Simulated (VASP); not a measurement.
# Be4ZnTe (P-6m2) in VASP: a series of runs, part 2 of 2

VASP 6.6.1. The steps go on from the part before.

## (3) Single point, PBE

This run uses another cell than the first one, of 14.78 Å³/atom.

Input file INCAR:

```
PREC = Accurate
ENCUT = 600
EDIFF = 1E-6
ISMEAR = 0
SIGMA = 0.2
LREAL = False
LASPH = True
NELM = 120
ALGO = Normal
ISIF = 2
LWAVE = False
LCHARG = False
GGA = PE
NBANDS = 22
GGA_COMPAT = False
```

Input file KPOINTS:

```
regular mesh
0
Gamma
  6 6 2
```

Input file POSCAR:

```
Be4ZnTe
1.0
    3.7365634225      0.0000000000      0.0000000000
   -1.8682817113      3.2359588467      0.0000000000
    0.0000000000      0.0000000000      7.3363816547
Be Zn Te
4 1 1
Direct
    0.0000000000      0.0000000000      0.7015086013
    0.6666666667      0.3333333333      0.8504823144
    0.6666666667      0.3333333333      0.1495176856
    0.0000000000      0.0000000000      0.2984913987
    0.0000000000      0.0000000000      0.0000000000
    0.6666666667      0.3333333333      0.5000000000
```

Potentials or basis: VASP PAW PBE potentials, release 64 (Be, Zn, Te).

Launch:

```sh
> cat potpaw_PBE.64/Be/POTCAR potpaw_PBE.64/Zn/POTCAR potpaw_PBE.64/Te/POTCAR > POTCAR
> mpirun -np 1 vasp_std > vasp.out
```

It took 18 s on 1 thread of AMD EPYC 9R45 (Zen 5), shared host; peak memory 0.2 GiB.

Results (log left out):

- Free energy: -16.3292 eV
- Pressure: 0.2 GPa
- Largest force: 0.019 eV/Å
- Band gap on the k mesh: zero (bands 13 and 14 overlap by 3.07 eV)

Forces on the atoms (eV/Å):
```
Be   0.000  0.000 -0.019
Be   0.000  0.000 -0.009
Be   0.000  0.000  0.009
Be   0.000  0.000  0.019
Zn   0.000  0.000  0.000
Te   0.000  0.000  0.000
```

Levels at points of the mesh, in eV from the Fermi level:
| k point | band 10 | band 11 | band 12 | band 13 | band 14 | band 15 |
| --- | --- | --- | --- | --- | --- | --- |
| (0.00, 0.00, 0.00) | -1.96 | -1.82 | -0.47 | 1.53 | 2.09 | 2.09 |
| (0.50, 0.00, 0.00) | -4.16 | -3.73 | -3.60 | 0.52 | 0.59 | 0.79 |
| (0.00, 0.00, 0.50) | -1.89 | -1.89 | 1.20 | 1.20 | 1.49 | 2.83 |
| (0.50, 0.00, 0.50) | -3.61 | -3.59 | -2.69 | -0.75 | -0.74 | 0.06 |

Caveat: the k points lie up to 0.43 Å⁻¹ apart, too coarse for converged energies and pressures of a metal; spin-orbit coupling is left out, which moves the levels of the heavy elements.

## (4) Single point, PBE

This run uses another cell than the first one, of 14.14 Å³/atom.

Input file INCAR:

```
SYSTEM = Be4ZnTe
ALGO = Normal ; EDIFF = 1E-6
ENCUT = 600 ; GGA = PE
GGA_COMPAT = .False. ; ISIF = 2
ISMEAR = 0 ; LASPH = .True.
LCHARG = .True. ; LELF = .True.
LREAL = .False. ; LVHAR = .True.
LWAVE = .False. ; NBANDS = 22
NELM = 120 ; PREC = Accurate
SIGMA = 0.2
```

Input file KPOINTS:

```
k-points
0
Gamma
  7 7 2
  0 0 0
```

Input file POSCAR:

```
Be4ZnTe
1.0
    3.0221107129      0.0000000000      0.0000000000
   -1.5110553564      2.6172246504      0.0000000000
    0.0000000000      0.0000000000     10.7294870744
Be Zn Te
4 1 1
Direct
    0.0000000000      0.0000000000      0.2184799020
    0.6666666667      0.3333333333      0.3462671745
    0.6666666667      0.3333333333      0.6537328255
    0.0000000000      0.0000000000      0.7815200980
    0.3333333333      0.6666666667      0.5000000000
    0.3333333333      0.6666666667      0.0000000000
```

Potentials or basis: VASP PAW PBE potentials, release 64 (Be, Zn, Te).

Launch:

```sh
> cat potpaw_PBE.64/Be/POTCAR potpaw_PBE.64/Zn/POTCAR potpaw_PBE.64/Te/POTCAR > POTCAR
> mpirun -np 1 vasp_std > vasp.out
```

OUTCAR:

```text
SYSTEM = Be4ZnTe
   EDIFF = 1E-6
   ENCUT = 600
   GGA = PE
   ISIF = 2
   ISMEAR = 0
   LASPH = .True.
   LREAL = .False.
   NELM = 120
   PREC = Accurate

 ion  position               nearest neighbor table
   1  0.000  0.000  0.218-   2 2.22   2 2.22   2 2.22   6 2.92   6 2.92   6 2.92
   2  0.667  0.333  0.346-   1 2.22   1 2.22   1 2.22   5 2.40   5 2.40   5 2.40
   3  0.667  0.333  0.654-   4 2.22   4 2.22   4 2.22   5 2.40   5 2.40   5 2.40
   4  0.000  0.000  0.782-   3 2.22   3 2.22   3 2.22   6 2.92   6 2.92   6 2.92
   5  0.333  0.667  0.500-   2 2.40   3 2.40   2 2.40   3 2.40   2 2.40   3 2.40
   6  0.333  0.667  0.000-   1 2.92   4 2.92   1 2.92   4 2.92   1 2.92   4 2.92

[... 596 lines left out ...]
  Total       -0.0289550     -0.0289550      0.0974079     -0.0000000      0.0000000     -0.0000000
  in kB       -0.5466423     -0.5466423      1.8389689     -0.0000000      0.0000000     -0.0000000
  external PRESSURE =       0.2485614 kB  Pullay stress =       0.0000000 kB

 VOLUME and BASIS-vectors are now :
 -----------------------------------------------------------------------------
  energy-cutoff  :      600.00
  volume of cell :       84.87
      direct lattice vectors                 reciprocal lattice vectors
     3.022110713  0.000000000  0.000000000     0.330894562  0.191042064  0.000000000
    -1.511055356  2.617224650  0.000000000     0.000000000  0.382084129  0.000000000
     0.000000000  0.000000000 10.729487074     0.000000000  0.000000000  0.093201100

 POSITION                                       TOTAL-FORCE (eV/Angst)
 -----------------------------------------------------------------------------------
      0.00000      0.00000      2.34418         0.000000      0.000000     -0.025949
      1.51106      0.87241      3.71527         0.000000      0.000000     -0.001420
      1.51106      0.87241      7.01422         0.000000     -0.000000      0.001420
      0.00000      0.00000      8.38531         0.000000     -0.000000      0.025949
     -0.00000      1.74482      5.36474        -0.000000     -0.000000      0.000000
     -0.00000      1.74482      0.00000         0.000000     -0.000000      0.000000
 -----------------------------------------------------------------------------------
    total drift:                                0.000000     -0.000000     -0.000000

  FREE ENERGIE OF THE ION-ELECTRON SYSTEM (eV)
  ---------------------------------------------------
  free  energy   TOTEN  =       -15.1709187517 eV

  energy  without entropy=      -15.1389916482  energy(sigma->0) =      -15.15495520
```

stdout:

```text
POSCAR found type information on POSCAR BeZnTe
 POSCAR found :  3 types and       6 ions
 scaLAPACK will be used
 LDA part: xc-table for (Slater+PW92), standard interpolation
 POSCAR, INCAR and KPOINTS ok, starting setup
 FFT: planning ... GRIDC
 FFT: planning ... GRID_SOFT
 FFT: planning ... GRID
 WAVECAR not read
 entering main loop
```

Run time: 20 s. Hardware: 1 thread of AMD EPYC 9R45 (Zen 5), shared host; peak memory 0.2 GiB.

Results:

- Free energy: -15.1709 eV
- Pressure: 0.0 GPa
- Largest force: 0.026 eV/Å
- Band gap on the k mesh: zero (bands 13 and 14 overlap by 5.97 eV)

Forces on the atoms (eV/Å):
```
Be   0.000  0.000 -0.026
Be   0.000  0.000 -0.001
Be   0.000  0.000  0.001
Be   0.000  0.000  0.026
Zn   0.000  0.000  0.000
Te   0.000  0.000  0.000
```

Stress tensor (GPa, compression positive):
```
-0.05  0.00  0.00
 0.00 -0.05  0.00
 0.00  0.00  0.18
```

Caveat: spin-orbit coupling is left out, which moves the levels of the heavy elements.

## (5) Summary

```tsv
cell	k mesh	gap on the mesh (eV)	pressure (GPa)	largest force (eV/Å)
a = 4.545, b = 4.545, c = 6.094 Å, angles 90.0, 90.0, 120.0°, 6 atoms, atomic positions A	5 × 5 × 3	none	0.1	0.02
a = 3.737, b = 3.737, c = 7.336 Å, angles 90.0, 90.0, 120.0°, 6 atoms, atomic positions B	6 × 6 × 2	none	0.2	0.02
a = 3.022, b = 3.022, c = 10.729 Å, angles 90.0, 90.0, 120.0°, 6 atoms, atomic positions C	7 × 7 × 2	none	0.0	0.03
```

Alike in all rows: task single point; level PBE; potentials or basis VASP PAW PBE potentials, release 64 (Be, Zn, Te); no spin polarisation; cutoff (eV) 600; smearing gaussian 0.2 eV.

Caveats: some runs use coarse meshes; spin-orbit coupling is left out, which moves the levels of the heavy elements; semilocal functionals underestimate gaps, so a narrow gap can read as zero (at least some runs).

Total energies depend on the potentials used, so only differences within one code and one set of settings carry meaning.
